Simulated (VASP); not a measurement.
CoH3, 16 atoms in the cell. The typed cell holds 16 atoms: a = 5.247 Å, b = 5.248 Å, c = 5.245 Å, α = 109.45°, β = 109.32°, γ = 109.51°. 

* Program: VASP 6.6.1
* Task: single point
* Functional: PBE
* Potentials or basis: VASP PAW PBE potentials, release 64 (Co, H)
* Cutoff: 600 eV
* k mesh: 4 × 4 × 4, shifted
* Occupations: fermi-dirac, width 0.1 eV
* Spin: no spin polarisation
* Dipole correction: no
* Further INCAR settings: ALGO = Normal; EDIFF = 1e-06; NBANDS = 38

Potentials or basis: VASP PAW PBE potentials, release 64 (Co, H).

The run is started by

```bash
$ cat potpaw_PBE.64/Co/POTCAR potpaw_PBE.64/H/POTCAR > POTCAR
$ mpirun -np 1 vasp_std > vasp.out
```

Hardware: 1 thread of Intel(R) Xeon(R) Processor (Emerald Rapids), with other jobs on the host.

Task: Estimate the wall time of this run.

Result: It took 4.6 min on 1 thread of Intel(R) Xeon(R) Processor (Emerald Rapids), with other jobs on the host, peak memory 0.33 GiB. Counts: scf iterations 18, k points 32.
